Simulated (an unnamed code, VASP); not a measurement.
Two plane-wave programs on Sc

```xyz
2
Lattice="3.4021 0.0000 0.0000 -1.7010 2.9463 0.0000 0.0000 0.0000 4.9832" Properties=species:S:1:pos:R:3 pbc="T T T"
Sc    0.0000    1.9642    1.2458
Sc    1.7010    0.9821    3.7374
```

Alike in both runs: task single point; functional PBEsol; k mesh 18 × 18 × 10; occupations gaussian, width 0.15 eV; no spin polarisation.

```csv
,VASP,unnamed code
version,VASP 6.6.1,unnamed code
potentials or method,"VASP PAW PBE potentials, release 64 (Sc_sv)","scalar-relativistic, plane waves, PAW"
plane-wave cutoff (eV),520,420
valence electrons in the cell,22,22
```

|  | VASP | unnamed code | unnamed code less VASP |
| --- | --- | --- | --- |
| gap on the k mesh at the Fermi level (eV) | none | none | - |
| pressure (GPa) | -2.9 | -2.8 | +0.04 |
| traceless stress, the component that is largest in VASP (GPa) | 2.91 | 2.90 | -0.001 |

VASP's potentials were made for PBE, not for PBEsol. A gap of «none» marks a metal or a gap that the smearing closes. With one functional, cell and mesh, what is left measures potentials, basis and numerics.
